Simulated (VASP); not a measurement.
# Si2MoN4 in VASP: single point with PBE+D3(BJ)

Aim: the single point of Si2MoN4 with PBE+D3(BJ).

Program: VASP 6.6.1. These are calculated values, not measurements. Logs are shortened: lines on timing, memory, paths and dates and some standing lists are left out, and cuts for length are marked.

**1. The cell of the first run**

The cell holds a slab with vacuum, 7 atoms: a = 2.894 Å, b = 2.894 Å, c = 30.797 Å, α = 90.00°, β = 90.00°, γ = 120.00°.

**2. Single point, PBE+D3(BJ)**

INCAR

```
SYSTEM = Si2MoN4
PREC     = Accurate       ! precision mode
ENCUT    = 520            ! plane-wave cutoff, eV
EDIFF    = 1E-6           ! SCF threshold, eV
ISMEAR   = 0              ! smearing method
SIGMA    = 0.04           ! smearing width, eV
LREAL    = .False.        ! projectors in reciprocal space
LASPH    = .True.         ! aspherical terms in the spheres
NELM     = 120            ! most SCF steps
ALGO     = Normal         ! electronic algorithm
ISIF     = 2              ! what is computed and relaxed
LWAVE    = .False.        ! write WAVECAR
LCHARG   = .False.        ! write CHGCAR
LDIPOL   = .True.       
IDIPOL   = 3            
DIPOL    = 0.5 0.5 0.660
GGA      = PE             ! functional
IVDW     = 12             ! dispersion correction
NBANDS   = 30             ! bands
GGA_COMPAT= .False.      
NELMDL   = -8
```

KPOINTS

```
Automatic mesh
0
Gamma
  21 21 1
  0 0 0
```

POSCAR

```
Si2MoN4
1.0
    2.8939869520      0.0000000000      0.0000000000
   -1.4469934760      2.5062662187      0.0000000000
    0.0000000000      0.0000000000     30.7965841153
N Si Mo
4 2 1
Direct
    0.0000000000      0.0000000000      0.5470266769
    0.6666666667      0.3333333333      0.6199499570
    0.6666666667      0.3333333333      0.7006200426
    0.0000000000      0.0000000000      0.7737076319
    0.6666666667      0.3333333333      0.5636193669
    0.6666666667      0.3333333333      0.7571235783
    0.3333333333      0.6666666667      0.6603008178
```

Potentials or basis: VASP PAW PBE potentials, release 64 (N, Si, Mo_sv).

Started as:

```console
$ cat potpaw_PBE.64/N/POTCAR potpaw_PBE.64/Si/POTCAR potpaw_PBE.64/Mo_sv/POTCAR > POTCAR
$ mpirun -np 1 vasp_std > vasp.out
```

OUTCAR:

```text
SYSTEM = Si2MoN4
   PREC = Accurate
   ENCUT = 520
   EDIFF = 1E-6
   ISMEAR = 0
   LREAL = .False.
   LASPH = .True.
   NELM = 120
   ISIF = 2
   GGA = PE
   IVDW = 12
   NELMDL = -8
 IVDW          = 12

 ion  position               nearest neighbor table
   1  0.000  0.000  0.547-   5 1.75   5 1.75   5 1.75
   2  0.667  0.333  0.620-   5 1.73   7 2.08   7 2.08   7 2.08
   3  0.667  0.333  0.701-   6 1.74   7 2.08   7 2.08   7 2.08
   4  0.000  0.000  0.774-   6 1.75   6 1.75   6 1.75
   5  0.667  0.333  0.564-   2 1.73   1 1.75   1 1.75   1 1.75
   6  0.667  0.333  0.757-   3 1.74   4 1.75   4 1.75   4 1.75
   7  0.333  0.667  0.660-   3 2.08   3 2.08   3 2.08   2 2.08   2 2.08   2 2.08

  LATTYP: Found a hexagonal cell.
 ALAT       =     2.8939869520
 C/A-ratio  =    10.6415766989

  Lattice vectors:

 A1 = (   2.8939869520,   0.0000000000,   0.0000000000)
 A2 = (  -1.4469934760,   2.5062662187,   0.0000000000)
 A3 = (   0.0000000000,   0.0000000000,  30.7965841153)

Analysis of symmetry for initial positions (statically):
=====================================================================
 Subroutine PRICEL returns:
 Original cell was already a primitive cell.

 Routine SETGRP: Setting up the symmetry group for a
 hexagonal supercell.

 Subroutine GETGRP returns: Found  6 space group operations
 (whereof  6 operations were pure point group operations)
 out of a pool of 24 trial point group operations.

The static configuration has the point symmetry C_3v.

Analysis of symmetry for dynamics (positions and initial velocities):
=====================================================================
 Subroutine PRICEL returns:
 Original cell was already a primitive cell.

 Routine SETGRP: Setting up the symmetry group for a
 hexagonal supercell.

 Subroutine GETGRP returns: Found  6 space group operations
 (whereof  6 operations were pure point group operations)
 out of a pool of 24 trial point group operations.

The dynamic configuration has the point symmetry C_3v.

 Subroutine INISYM returns: Found  6 space group operations
 (whereof  6 operations are pure point group operations),
 and found     1 'primitive' translations

----------------------------------------------------------------------------------------

                                     Primitive cell

  volume of cell :     223.3708

  direct lattice vectors                    reciprocal lattice vectors
     2.893986952  0.000000000  0.000000000     0.345544060  0.199499956  0.000000000
    -1.446993476  2.506266219  0.000000000     0.000000000  0.398999912  0.000000000
     0.000000000  0.000000000 30.796584115     0.000000000  0.000000000  0.032471134

  length of vectors
     2.893986952  2.893986952 30.796584115     0.398999912  0.398999912  0.032471134

  position of ions in fractional coordinates (direct lattice)
     0.000000000  0.000000000  0.547026677
     0.666666667  0.333333333  0.619949957
     0.666666667  0.333333333  0.700620043
     0.000000000  0.000000000  0.773707632
     0.666666667  0.333333333  0.563619367
     0.666666667  0.333333333  0.757123578
     0.333333333  0.666666667  0.660300818

  ion indices of the primitive-cell ions
   primitive index   ion index
                 1           1
                 2           2
                 3           3
                 4           4
                 5           5
                 6           6
                 7           7

----------------------------------------------------------------------------------------

 KPOINTS: Automatic mesh

Automatic generation of k-mesh.
 Grid dimensions read from file:
 generate k-points for:   21   21    1

 Generating k-lattice:

  Cartesian coordinates                     Fractional coordinates (reciprocal lattice)
     0.016454479  0.009499998  0.000000000     0.047619048  0.000000000  0.000000000
     0.000000000  0.018999996  0.000000000     0.000000000  0.047619048  0.000000000
     0.000000000  0.000000000  0.032471134     0.000000000  0.000000000  1.000000000

  Length of vectors
     0.018999996  0.018999996  0.032471134

  Shift w.r.t. Gamma in fractional coordinates (k-lattice)
     0.000000000  0.000000000  0.000000000

 Subroutine IBZKPT returns following result:
 ===========================================

 Found     48 irreducible k-points:

 Following reciprocal coordinates:
            Coordinates               Weight
  0.000000  0.000000  0.000000      1.000000
  0.047619  0.000000  0.000000      6.000000
  0.095238  0.000000  0.000000      6.000000
  0.142857 -0.000000  0.000000      6.000000
  0.190476  0.000000  0.000000      6.000000
  0.238095  0.000000  0.000000      6.000000
[... 16 lines left out ...]
  0.142857  0.095238  0.000000     12.000000
  0.190476  0.095238  0.000000     12.000000
 [... further k-points ...]
   k-points           NKPTS =     48   k-points in BZ     NKDIM =     48   number of bands    NBANDS=     30
   number of dos      NEDOS =    301   number of ions     NIONS =      7
   total plane-waves  NPLWV = 138240
   dimension x,y,z NGX =    24 NGY =   24 NGZ =  240
   dimension x,y,z NGXF=    48 NGYF=   48 NGZF=  480
   ions per type =               4   2   1
   NGX,Y,Z   is equivalent  to a cutoff of  13.79, 13.79, 12.96 a.u.
   NGXF,Y,Z  is equivalent  to a cutoff of  27.57, 27.57, 25.91 a.u.
 SYSTEM =  Si2MoN4
   PREC   = accura    normal or accurate (medium, high low for compatibility)
   ISTART =      0    job   : 0-new  1-cont  2-samecut
   ICHARG =      2    charge: 1-file 2-atom 10-const
   ISPIN  =      1    spin polarized calculation?
   LNONCOLLINEAR =      F non collinear calculations
   LSORBIT =      F    spin-orbit coupling
   LASPH  =      T    aspherical Exc in radial PAW
   ENCUT  =  520.0 eV  38.22 Ry    6.18 a.u.   5.38  5.38 57.26*2*pi/ulx,y,z
   NELM   =    120;   NELMIN=  2; NELMDL= -8     # of ELM steps
   EDIFF  = 0.1E-05   stopping-criterion for ELM
   LREAL  =      F    real-space projection
   EDIFFG = 0.1E-04   stopping-criterion for IOM
   NSW    =      0    number of steps for IOM
   IBRION =     -1    ionic relax: 0-MD 1-quasi-New 2-CG
   NFREE  =      0    steps in history (QN), initial steepest desc. (CG)
   ISIF   =      2    stress and relaxation
   ISYM   =      2    0-nonsym 1-usesym 2-fastsym
   POTIM  = 0.5000    time-step for ionic-motion
   TEBEG  =    0.0;   TEEND  =   0.0 temperature during run
   PSTRESS=    0.0 pullay stress
   NELECT =      42.0000    total number of electrons
   NUPDOWN=      -1.0000    fix difference up-down
   EMIN   =  10.00;   EMAX   =-10.00  energy-range for DOS
   EFERMI =   0.00;   METHOD = LEGACY
   ISMEAR =     0;   SIGMA  =   0.04  broadening in eV -4-tet -1-fermi 0-gaus
   EFERMI_NEDOS =   21; number of points for ismear=-14 and -15
   IALGO  =     38    algorithm
   IMIX   =      4    mixing-type and parameters
     AMIX     =   0.40;   BMIX     =  1.00
     AMIX_MAG =   1.60;   BMIX_MAG =  1.00
  volume/ion in A,a.u.               =      31.91       215.34
  Fermi-wavevector in a.u.,A,eV,Ry     =   0.937884  1.772344 11.968045  0.879627
  Thomas-Fermi vector in A             =   2.065040
   LORBIT       =      0    0 simple, 1 ext, 2 COOP (PROOUT), +10 PAW based schemes
   GGA     = PE    functional components
   LHFCALC =     F    Hartree Fock is set to
   AEXX    =    0.0000 exact exchange contribution
   IVDW    =    12    specifies the selected vdW correction
   LEPSILON=     F    determine dielectric tensor
   LRPA    =     F    only Hartree local field effects (RPA)
 non-spin polarized calculation
 Gauss-broadening in eV      SIGMA  =   0.04
  energy-cutoff  :      520.00
  volume of cell :      223.37
 maximum number of plane-waves:      6139
 NGX is ok and might be reduce to    24
   NGX = 11   NGY = 11   NGZ =115

 number of electron      41.9999993 magnetization

 dipolmoment           0.000000      0.000000     -0.001578 electrons x Angstroem

 Free energy of the ion-electron system (eV)
  ---------------------------------------------------
  ext. energy  EPLUGINS =         0.00000000
  ---------------------------------------------------
  free energy    TOTEN  =       -61.71900784 eV

  energy without entropy =      -61.71900784  energy(sigma->0) =      -61.71900784

 E-fermi :  -0.5715     XC(G=0):  -4.0603

 val. band max:       -0.8754123689   @ k =   0.0000   0.0000   0.0000
 cond. band min:       0.8984412004   @ k =   0.3333   0.3333   0.0000
 fundamental gap:      1.7738535693
 Fermi energy:        -0.5715001482

 k-point     1 :       0.0000    0.0000    0.0000
  band No.  band energies     occupation
      1     -62.2461      2.00000
      2     -36.3722      2.00000
      3     -35.9455      2.00000
      4     -35.9455      2.00000
      5     -19.6947      2.00000
      6     -19.5865      2.00000
[... 22 lines left out ...]
     29       4.3810      0.00000
     30       4.6912      0.00000

 k-point     2 :       0.0476    0.0000    0.0000
  band No.  band energies     occupation
      1     -62.2433      2.00000
      2     -36.3678      2.00000
      3     -35.9678      2.00000
      4     -35.9502      2.00000
      5     -19.6567      2.00000
      6     -19.5502      2.00000
[... 22 lines left out ...]
     29       4.4515      0.00000
     30       4.7488      0.00000

 k-point     3 :       0.0952    0.0000    0.0000
  band No.  band energies     occupation
      1     -62.2352      2.00000
      2     -36.3548      2.00000
      3     -36.0324      2.00000
      4     -35.9641      2.00000
      5     -19.5436      2.00000
      6     -19.4424      2.00000
[... 682 lines left out ...]
     29       5.1972      0.00000
     30       5.6255      0.00000

 k-point    24 :       0.1905    0.0952    0.0000
  band No.  band energies     occupation
      1     -62.1825      2.00000
      2     -36.4208      2.00000
      3     -36.2693      2.00000
      4     -36.0735      2.00000
      5     -18.6933      2.00000
      6     -18.6288      2.00000
[... 22 lines left out ...]
     29       5.3403      0.00000
     30       6.0854      0.00000

 [... further k-points ...]

------------------------ aborting loop because EDIFF is reached ----------------------------------------

 vacuum level on the upper side and lower side of the slab       (xc-potential included)        -0.030         0.009

 Edisp (eV)   -1.85249

 E8    (eV) :    -0.7298

  FORCE on cell =-STRESS in cart. coord.  units (eV):
  Direction    XX          YY          ZZ          XY          YZ          ZX
  --------------------------------------------------------------------------------------
  -------------------------------------------------------------------------------------
  Total       0.03756     0.03756     0.32010     0.00000    -0.00000     0.00000
  in kB       0.26942     0.26942     2.29602     0.00000    -0.00000     0.00000
  external pressure =        0.94 kB  Pullay stress =        0.00 kB

 VOLUME and BASIS-vectors are now :
 -----------------------------------------------------------------------------
  energy-cutoff  :      520.00
  volume of cell :      223.37
      direct lattice vectors                 reciprocal lattice vectors
     2.893986952  0.000000000  0.000000000     0.345544060  0.199499956  0.000000000
    -1.446993476  2.506266219  0.000000000     0.000000000  0.398999912  0.000000000
     0.000000000  0.000000000 30.796584115     0.000000000  0.000000000  0.032471134

 POSITION                                       TOTAL-FORCE (eV/Angst)
 -----------------------------------------------------------------------------------
      0.00000      0.00000     16.84655         0.000000     -0.000000      0.015235
      1.44699      0.83542     19.09234         0.000000      0.000000      0.076005
      1.44699      0.83542     21.57670         0.000000      0.000000      0.075574
      0.00000      0.00000     23.82755         0.000000     -0.000000     -0.016402
      1.44699      0.83542     17.35755         0.000000      0.000000     -0.153584
      1.44699      0.83542     23.31682        -0.000000      0.000000      0.015081
     -0.00000      1.67084     20.33501        -0.000000      0.000000     -0.011910
 -----------------------------------------------------------------------------------
    total drift:                                0.000000     -0.000000     -0.000281

  FREE ENERGIE OF THE ION-ELECTRON SYSTEM (eV)
  ---------------------------------------------------
  free  energy   TOTEN  =       -63.5715024548 eV

  energy  without entropy=      -63.5715024548  energy(sigma->0) =      -63.57150245

 vacuum level on the upper side and lower side of the slab         4.488         4.528
```

Wall time 15 min (1 thread of Oxide Virtual Turin-like, shared host); peak memory 0.52 GiB.

What came out:

```yaml
Free_energy: -63.5715 eV
Largest_force: 0.154 eV/Å
Band_gap_on_the_k_mesh: 1.77 eV (least direct gap 2.10 eV)
Dispersion_energy_per_atom: -0.265 eV
```

Forces on the atoms (eV/Å):
```
N    0.000  0.000  0.015
N    0.000  0.000  0.076
N    0.000  0.000  0.076
N    0.000  0.000 -0.016
Si   0.000  0.000 -0.154
Si   0.000  0.000  0.015
Mo   0.000  0.000 -0.012
```
